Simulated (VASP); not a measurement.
# HfN (P6_3/mmc) in VASP: single point with PBE

Aim: the single point of HfN with PBE.

All numbers are computed with VASP 6.6.1; they aren't measurements. Logs are shortened: lines on timing, memory, paths and dates and some standing lists are left out, and cuts for length are marked.

## 1. The cell of the first run

The structure is hexagonal, space group P6_3/mmc (No. 194). The conventional cell has a = 3.159 Å, b = 3.159 Å, c = 5.451 Å, α = 90.00°, β = 90.00°, γ = 120.00°. Hf (site symmetry -6m2) has 6 N at 2.28 Å within 3.0 Å. Within 3.0 Å of N (site symmetry -3m) lie 6 Hf at 2.28 Å and 2 N at 2.73 Å.

## 2. Single point, PBE

POSCAR

```
HfN
1.0
    3.1593699056      0.0000000000      0.0000000000
   -1.5796849528      2.7360945982      0.0000000000
    0.0000000000      0.0000000000      5.4508227252
Hf N
2 2
Direct
    0.6666666667      0.3333333333      0.7500000000
    0.3333333333      0.6666666667      0.2500000000
    0.0000000000      0.0000000000      0.0000000000
    0.0000000000      0.0000000000      0.5000000000
```

INCAR.step1

```
PREC     = Accurate       # precision mode
ENCUT    = 520            # plane-wave cutoff, eV
EDIFF    = 1E-7           # SCF threshold, eV
ISMEAR   = 0              # smearing method
SIGMA    = 0.1            # smearing width, eV
LREAL    = False          # projectors in reciprocal space
LASPH    = True           # aspherical terms in the spheres
NELM     = 60             # most SCF steps
ALGO     = Fast           # electronic algorithm
ISIF     = 2              # what is computed and relaxed
LWAVE    = False          # write WAVECAR
LCHARG   = True           # write CHGCAR
LMAXMIX  = 4              # l up to which the mixer works
GGA      = PE             # functional
NBANDS   = 23             # bands
```

KPOINTS.step1

```
Automatic mesh
0
Gamma
  18 18 8
```

INCAR.step2

```
PREC     = Accurate       # precision mode
ENCUT    = 520            # plane-wave cutoff, eV
EDIFF    = 1E-7           # SCF threshold, eV
ISMEAR   = -5             # smearing method
SIGMA    = 0.1            # smearing width, eV
LREAL    = False          # projectors in reciprocal space
LASPH    = True           # aspherical terms in the spheres
NELM     = 60             # most SCF steps
ALGO     = Fast           # electronic algorithm
ISIF     = 2              # what is computed and relaxed
LWAVE    = False          # write WAVECAR
LCHARG   = False          # write CHGCAR
LMAXMIX  = 4              # l up to which the mixer works
GGA      = PE             # functional
LORBIT   = 11             # projections on sites
NEDOS    = 2001           # points of the DOS
ICHARG   = 11             # starting density
```

KPOINTS.step2

```
Automatic mesh
0
Gamma
  27 27 12
```

Potentials or basis: VASP PAW PBE potentials, release 64 (Hf_pv, N).

Run with:

```
$ cat potpaw_PBE.64/Hf_pv/POTCAR potpaw_PBE.64/N/POTCAR > POTCAR
$ cp INCAR.step1 INCAR
$ cp KPOINTS.step1 KPOINTS
$ mpirun -np 1 vasp_std > vasp.out
$ cp INCAR.step2 INCAR
$ cp KPOINTS.step2 KPOINTS
$ mpirun -np 1 vasp_std > vasp.out
```

OUTCAR:

```text
PREC = Accurate
   ENCUT = 520
   EDIFF = 1E-7
   ISMEAR = -5
   LREAL = False
   LASPH = True
   NELM = 60
   ISIF = 2
   GGA = PE
   LORBIT = 11
   ICHARG = 11

 ion  position               nearest neighbor table
   1  0.667  0.333  0.750-   3 2.28   4 2.28   3 2.28   4 2.28   3 2.28   4 2.28   2 3.28   2 3.28
                             2 3.28   2 3.28   2 3.28   2 3.28
   2  0.333  0.667  0.250-   3 2.28   4 2.28   3 2.28   4 2.28   3 2.28   4 2.28   1 3.28   1 3.28
                             1 3.28   1 3.28   1 3.28   1 3.28
   3  0.000  0.000  0.000-   1 2.28   2 2.28   2 2.28   1 2.28   1 2.28   2 2.28
   4  0.000  0.000  0.500-   1 2.28   2 2.28   2 2.28   1 2.28   1 2.28   2 2.28

  LATTYP: Found a hexagonal cell.
 ALAT       =     3.1593699056
 C/A-ratio  =     1.7252879175

  Lattice vectors:

 A1 = (   3.1593699056,   0.0000000000,   0.0000000000)
 A2 = (  -1.5796849528,   2.7360945982,   0.0000000000)
 A3 = (   0.0000000000,   0.0000000000,   5.4508227252)

Analysis of symmetry for initial positions (statically):
=====================================================================
 Subroutine PRICEL returns:
 Original cell was already a primitive cell.

 Routine SETGRP: Setting up the symmetry group for a
 hexagonal supercell.

 Subroutine GETGRP returns: Found 24 space group operations
 (whereof 12 operations were pure point group operations)
 out of a pool of 24 trial point group operations.

The static configuration has the point symmetry D_3d.
 The point group associated with its full space group is D_6h.

Analysis of symmetry for dynamics (positions and initial velocities):
=====================================================================
 Subroutine PRICEL returns:
 Original cell was already a primitive cell.

 Routine SETGRP: Setting up the symmetry group for a
 hexagonal supercell.

 Subroutine GETGRP returns: Found 24 space group operations
 (whereof 12 operations were pure point group operations)
 out of a pool of 24 trial point group operations.

The dynamic configuration has the point symmetry D_3d.
 The point group associated with its full space group is D_6h.

 Subroutine INISYM returns: Found 24 space group operations
 (whereof 12 operations are pure point group operations),
 and found     1 'primitive' translations

----------------------------------------------------------------------------------------

                                     Primitive cell

  volume of cell :      47.1187

  direct lattice vectors                    reciprocal lattice vectors
     3.159369906  0.000000000  0.000000000     0.316518809  0.182742220  0.000000000
    -1.579684953  2.736094598  0.000000000     0.000000000  0.365484439  0.000000000
     0.000000000  0.000000000  5.450822725     0.000000000  0.000000000  0.183458544

  length of vectors
     3.159369906  3.159369906  5.450822725     0.365484439  0.365484439  0.183458544

  position of ions in fractional coordinates (direct lattice)
     0.666666667  0.333333333  0.750000000
     0.333333333  0.666666667  0.250000000
     0.000000000  0.000000000  0.000000000
     0.000000000  0.000000000  0.500000000

  ion indices of the primitive-cell ions
   primitive index   ion index
                 1           1
                 2           2
                 3           3
                 4           4

----------------------------------------------------------------------------------------

 KPOINTS: Automatic mesh

Automatic generation of k-mesh.
 Grid dimensions read from file:
 generate k-points for:   27   27   12

 Generating k-lattice:

  Cartesian coordinates                     Fractional coordinates (reciprocal lattice)
     0.011722919  0.006768230  0.000000000     0.037037037  0.000000000  0.000000000
     0.000000000  0.013536461  0.000000000     0.000000000  0.037037037  0.000000000
     0.000000000  0.000000000  0.015288212     0.000000000  0.000000000  0.083333333

  Length of vectors
     0.013536461  0.013536461  0.015288212

  Shift w.r.t. Gamma in fractional coordinates (k-lattice)
     0.000000000  0.000000000  0.000000000

 TETIRR: Found   8868 inequivalent tetrahedra from    52488

 Subroutine IBZKPT returns following result:
 ===========================================

 Found    525 irreducible k-points:

 Following reciprocal coordinates:
            Coordinates               Weight
  0.000000  0.000000  0.000000      1.000000
  0.037037 -0.000000  0.000000      6.000000
  0.074074 -0.000000  0.000000      6.000000
  0.111111 -0.000000  0.000000      6.000000
  0.148148  0.000000  0.000000      6.000000
  0.185185  0.000000  0.000000      6.000000
[... 16 lines left out ...]
  0.333333  0.037037  0.000000     12.000000
  0.370370  0.037037  0.000000     12.000000
 [... further k-points ...]
   k-points           NKPTS =    525   k-points in BZ     NKDIM =    525   number of bands    NBANDS=     19
   number of dos      NEDOS =   2001   number of ions     NIONS =      4
   total plane-waves  NPLWV =  24192
   dimension x,y,z NGX =    24 NGY =   24 NGZ =   42
   dimension x,y,z NGXF=    48 NGYF=   48 NGZF=   84
   ions per type =               2   2
   NGX,Y,Z   is equivalent  to a cutoff of  12.63, 12.63, 12.81 a.u.
   NGXF,Y,Z  is equivalent  to a cutoff of  25.26, 25.26, 25.62 a.u.
 SYSTEM =  unknown system
   PREC   = accura    normal or accurate (medium, high low for compatibility)
   ISTART =      0    job   : 0-new  1-cont  2-samecut
   ICHARG =     11    charge: 1-file 2-atom 10-const
   ISPIN  =      1    spin polarized calculation?
   LNONCOLLINEAR =      F non collinear calculations
   LSORBIT =      F    spin-orbit coupling
   LASPH  =      T    aspherical Exc in radial PAW
   ENCUT  =  520.0 eV  38.22 Ry    6.18 a.u.   5.87  5.87 10.13*2*pi/ulx,y,z
   NELM   =     60;   NELMIN=  2; NELMDL=  0     # of ELM steps
   EDIFF  = 0.1E-06   stopping-criterion for ELM
   LREAL  =      F    real-space projection
   EDIFFG = 0.1E-05   stopping-criterion for IOM
   NSW    =      0    number of steps for IOM
   IBRION =     -1    ionic relax: 0-MD 1-quasi-New 2-CG
   NFREE  =      0    steps in history (QN), initial steepest desc. (CG)
   ISIF   =      2    stress and relaxation
   ISYM   =      2    0-nonsym 1-usesym 2-fastsym
   POTIM  = 0.5000    time-step for ionic-motion
   TEBEG  =    0.0;   TEEND  =   0.0 temperature during run
   PSTRESS=    0.0 pullay stress
   NELECT =      30.0000    total number of electrons
   NUPDOWN=      -1.0000    fix difference up-down
   EMIN   =  10.00;   EMAX   =-10.00  energy-range for DOS
   EFERMI =   0.00;   METHOD = LEGACY
   ISMEAR =    -5;   SIGMA  =   0.10  broadening in eV -4-tet -1-fermi 0-gaus
   EFERMI_NEDOS =   21; number of points for ismear=-14 and -15
   IALGO  =     68    algorithm
   IMIX   =      4    mixing-type and parameters
     AMIX     =   0.40;   BMIX     =  1.00
     AMIX_MAG =   1.60;   BMIX_MAG =  1.00
  volume/ion in A,a.u.               =      11.78        79.49
  Fermi-wavevector in a.u.,A,eV,Ry     =   1.408372  2.661437 26.987313  1.983512
  Thomas-Fermi vector in A             =   2.530536
   LORBIT       =     11    0 simple, 1 ext, 2 COOP (PROOUT), +10 PAW based schemes
   GGA     = PE    functional components
   LHFCALC =     F    Hartree Fock is set to
   AEXX    =    0.0000 exact exchange contribution
   IVDW    =     0    specifies the selected vdW correction
   LEPSILON=     F    determine dielectric tensor
   LRPA    =     F    only Hartree local field effects (RPA)
 non-spin polarized calculation
 RMM-DIIS sequential band-by-band and
 Fermi weights with tetrahedron method with Bloechl corrections
  energy-cutoff  :      520.00
  volume of cell :       47.12
 maximum number of plane-waves:      1286
 NGX is ok and might be reduce to    24

 number of electron      30.0000001 magnetization

 Free energy of the ion-electron system (eV)
  ---------------------------------------------------
  ext. energy  EPLUGINS =         0.00000000
  ---------------------------------------------------
  free energy    TOTEN  =       -43.40207484 eV

  energy without entropy =      -43.40207484  energy(sigma->0) =      -43.40207484

 E-fermi :   7.7193     XC(G=0): -12.6268

 val. band max:        7.8660331607   @ k =   0.3333   0.3333   0.0833
 cond. band min:       7.6523085323   @ k =   0.3333   0.1852   0.5000
 fundamental gap:     -0.2137246284
 Fermi energy:         7.7192974622

 k-point     1 :       0.0000    0.0000    0.0000
  band No.  band energies     occupation
      1     -24.0003      2.00000
      2     -23.2110      2.00000
      3     -23.1083      2.00000
      4     -23.1083      2.00000
      5     -23.0510      2.00000
      6     -23.0510      2.00000
[... 11 lines left out ...]
     18       8.6279      0.00000
     19       9.5574      0.00000

 k-point     2 :       0.0370   -0.0000    0.0000
  band No.  band energies     occupation
      1     -23.9957      2.00000
      2     -23.2114      2.00000
      3     -23.1191      2.00000
      4     -23.1118      2.00000
      5     -23.0618      2.00000
      6     -23.0519      2.00000
[... 11 lines left out ...]
     18       8.7418      0.00000
     19       9.6247      0.00000

 k-point     3 :       0.0741   -0.0000    0.0000
  band No.  band energies     occupation
      1     -23.9823      2.00000
      2     -23.2127      2.00000
      3     -23.1514      2.00000
      4     -23.1220      2.00000
      5     -23.0933      2.00000
      6     -23.0550      2.00000
[... 11 lines left out ...]
     18       9.0614      0.00000
     19       9.8322      0.00000

 k-point     4 :       0.1111   -0.0000    0.0000
  band No.  band energies     occupation
      1     -23.9603      2.00000
      2     -23.2150      2.00000
      3     -23.2038      2.00000
      4     -23.1423      2.00000
      5     -23.1376      2.00000
      6     -23.0607      2.00000
[... 407 lines left out ...]
     18      11.1736      0.00000
     19      11.2572      0.00000

 k-point    23 :       0.3333    0.0370    0.0000
  band No.  band energies     occupation
      1     -23.7594      2.00000
      2     -23.6823      2.00000
      3     -23.6087      2.00000
      4     -23.2881      2.00000
      5     -23.2776      2.00000
      6     -23.1450      2.00000
[... 11 lines left out ...]
     18      10.9247      0.00000
     19      11.8271      0.00000

 k-point    24 :       0.3704    0.0370    0.0000
  band No.  band energies     occupation
      1     -23.8245      2.00000
      2     -23.6615      2.00000
      3     -23.6372      2.00000
      4     -23.3057      2.00000
      5     -23.2958      2.00000
      6     -23.1558      2.00000
[... 11 lines left out ...]
     18      11.0888      0.00000
     19      12.1722      0.00000

 [... further k-points ...]

------------------------ aborting loop because EDIFF is reached ----------------------------------------

  FORCE on cell =-STRESS in cart. coord.  units (eV):
  Direction    XX          YY          ZZ          XY          YZ          ZX
  --------------------------------------------------------------------------------------
  -------------------------------------------------------------------------------------
  Total       -0.6523538     -0.6523538     -0.6399081     -0.0000000     -0.0000000      0.0000000
  in kB      -22.1819705    -22.1819705    -21.7587814     -0.0000000     -0.0000000      0.0000000
  external PRESSURE =     -22.0409074 kB  Pullay stress =       0.0000000 kB

 VOLUME and BASIS-vectors are now :
 -----------------------------------------------------------------------------
  energy-cutoff  :      520.00
  volume of cell :       47.12
      direct lattice vectors                 reciprocal lattice vectors
     3.159369906  0.000000000  0.000000000     0.316518809  0.182742220  0.000000000
    -1.579684953  2.736094598  0.000000000     0.000000000  0.365484439  0.000000000
     0.000000000  0.000000000  5.450822725     0.000000000  0.000000000  0.183458544

 POSITION                                       TOTAL-FORCE (eV/Angst)
 -----------------------------------------------------------------------------------
      1.57968      0.91203      4.08812        -0.000000      0.000000     -0.000000
     -0.00000      1.82406      1.36271         0.000000     -0.000000     -0.000000
      0.00000      0.00000      0.00000        -0.000000      0.000000      0.000000
      0.00000      0.00000      2.72541        -0.000000      0.000000      0.000000
 -----------------------------------------------------------------------------------
    total drift:                               -0.000000      0.000000     -0.000000

  FREE ENERGIE OF THE ION-ELECTRON SYSTEM (eV)
  ---------------------------------------------------
  free  energy   TOTEN  =       -43.4020748386 eV

  energy  without entropy=      -43.4020748386  energy(sigma->0) =      -43.40207484

 total charge

# of ion       s       p       d       tot
------------------------------------------
    1        0.290   6.560   1.707   8.557
    2        0.290   6.560   1.707   8.557
    3        1.231   2.503   0.000   3.734
    4        1.231   2.503   0.000   3.734
--------------------------------------------------
tot          3.044  18.127   3.413  24.584
```

Run time: 11 min. Hardware: 1 thread of Oxide Virtual Turin-like, shared host; peak memory 0.48 GiB.

What came out:

```
Valence electrons inside the program's atomic spheres : Hf 8.56; N 3.73
```

Levels at points of the mesh, in eV from the Fermi level:
| k point | band 11 | band 12 | band 13 | band 14 | band 15 | band 16 | band 17 | band 18 | band 19 |
| --- | --- | --- | --- | --- | --- | --- | --- | --- | --- |
| (0.00, 0.00, 0.00) | -4.64 | -3.52 | -3.52 | -1.70 | -0.53 | 0.75 | 0.75 | 0.91 | 1.84 |
| (0.00, 0.00, 0.50) | -4.29 | -4.29 | -4.29 | -4.29 | 1.83 | 1.83 | 2.86 | 2.87 | 2.87 |

Caveat: spin-orbit coupling is left out, which moves the levels of the heavy elements.
